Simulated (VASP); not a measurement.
Input of a VASP 6.6.1 run:

POSCAR

```
Mn
1.0
    2.4861877272      0.0000000000      0.0000000000
   -1.2430938636      2.1531017303      0.0000000000
    0.0000000000      0.0000000000      8.2072313281
Mn
4
Direct
    0.3333333333      0.6666666667      0.3671465250
    0.6666666667      0.3333333333      0.8671465250
    0.6666666667      0.3333333333      0.6328534750
    0.3333333333      0.6666666667      0.1328534750
```

The input INCAR.step1:

```
PREC = Accurate
ENCUT = 520
ISMEAR = 0
SIGMA = 0.1
LREAL = F
LASPH = T
NELM = 100
NBANDS = 34
GGA = PE
ALGO = Normal
EDIFF = 1E-4
LWAVE = T
LCHARG = F
```

File INCAR.step2:

```
PREC = Accurate
ENCUT = 520
EDIFF = 1E-7
ISMEAR = 0
SIGMA = 0.1
LREAL = F
LASPH = T
NELM = 100
ALGO = Normal
ISIF = 2
LWAVE = F
LCHARG = F
METAGGA = R2SCAN
LMIXTAU = T
NBANDS = 34
ISTART = 1
```

The input KPOINTS:

```
regular mesh
0
Gamma
  21 21 6
```

Potentials or basis: VASP PAW PBE potentials, release 64 (Mn_pv).

Run with:

```bash
$ cat potpaw_PBE.64/Mn_pv/POTCAR > POTCAR
$ cp INCAR.step1 INCAR
$ mpirun -np 1 vasp_std > vasp.out
$ cp INCAR.step2 INCAR
$ mpirun -np 1 vasp_std > vasp.out
```

Question: Predict the pressure.

Answer: 3.3 GPa.

Question: Estimate the largest force.

Answer: 0.832 eV/Å.

Question: Estimate the band gap on the k mesh.

Answer: Zero (band 26 reaches 11.50 eV, above the bottom of band 27 at 9.56 eV).

Forces in eV/Å, atoms in the order of the input:
```
Mn   0.000  0.000  0.832
Mn   0.000  0.000  0.832
Mn   0.000  0.000 -0.832
Mn   0.000  0.000 -0.832
```

Caveat: the PAW data sets were made with another functional, which shifts forces and pressure a little; the run has no spin polarisation. Spin polarisation is off, so any magnetic state and its effect on volume and gap are missing.

Run time: the r2SCAN single point behind this (4 atoms in its input) took 19 min of wall time on one MPI rank of AMD EPYC 7R13 (Zen 3). The host was shared with other jobs.
